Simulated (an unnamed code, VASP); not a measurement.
Two plane-wave programs on TiMo30

```
Mo Ti
1.0
     0.00000    6.32262    6.32262
     6.32262    0.00000    6.32262
     6.32262    6.32262    0.00000
Mo Ti
30 1
Cartesian
  -0.0138 -0.0137 -0.0145
  1.5780 1.5779 1.5769
  3.1741 3.1743 3.1734
  3.1734 3.1731 -0.0116
  4.7396 4.7400 1.5954
  6.3046 6.3042 3.1827
  7.9033 7.9037 4.7395
  3.1736 -0.0108 3.1724
  4.7398 1.5963 4.7392
  6.3047 3.1834 6.3036
  7.9033 4.7405 7.9029
  6.2971 3.1878 3.1871
  7.9040 4.7318 4.7311
  9.4845 6.3167 6.3159
  11.0674 7.9022 7.9015
  -0.0108 3.1733 3.1723
  1.5964 4.7402 4.7391
  3.1832 6.3043 6.3034
  4.7404 7.9036 7.9028
  3.1882 6.2972 3.1871
  4.7314 7.9038 4.7311
  6.3169 9.4845 6.3157
  7.9020 11.0674 7.9015
  3.1884 3.1880 6.2964
  4.7316 4.7320 7.9030
  6.3170 6.3167 9.4838
  7.9019 7.9023 11.0664
  7.9107 7.9106 7.9097
  9.4906 9.4907 9.4898
  11.0688 11.0688 11.0678
  6.2750 6.2752 6.2745
```

Alike in both runs: functional PBE; k mesh 1 × 1 × 1; occupations methfessel-paxton of order 1, width 0.1 eV; no spin polarisation.

The unnamed code relaxed the structure, and its values are those at the end. VASP's run is a single point on that final structure, the one shown.

|  | VASP | unnamed code |
| --- | --- | --- |
| version | VASP 6.6.1 | unnamed code |
| potentials or method | VASP PAW PBE potentials, release 64 (Mo_sv, Ti_sv) | plane-wave PAW DFT |
| plane-wave cutoff (eV) | 400 | 420 |
| valence electrons in the cell | 432 | 432 |

VASP gave:

| Quantity | Value |
| --- | --- |
| rms of the force components (eV/Å) | 0.004 |

Q: Estimate the unnamed code's values.

A: rms of the force components (eV/Å): 0.003.

The functional is the same, so the differences come from potentials, cutoffs and numerics.

How long it took:

- unnamed code: 12 s of wall time on 8 threads of an Arm Neoverse V1, started by `dft run input.yaml --threads 8 --pin off --max-ram 18841MiB --backend cpu --events-out ev --progress --plain --runs-dir out`.

Each run was timed once on a shared host, so it is rough. The unnamed code's time covers its whole relaxation, of 5 steps. The unnamed code was a development build.
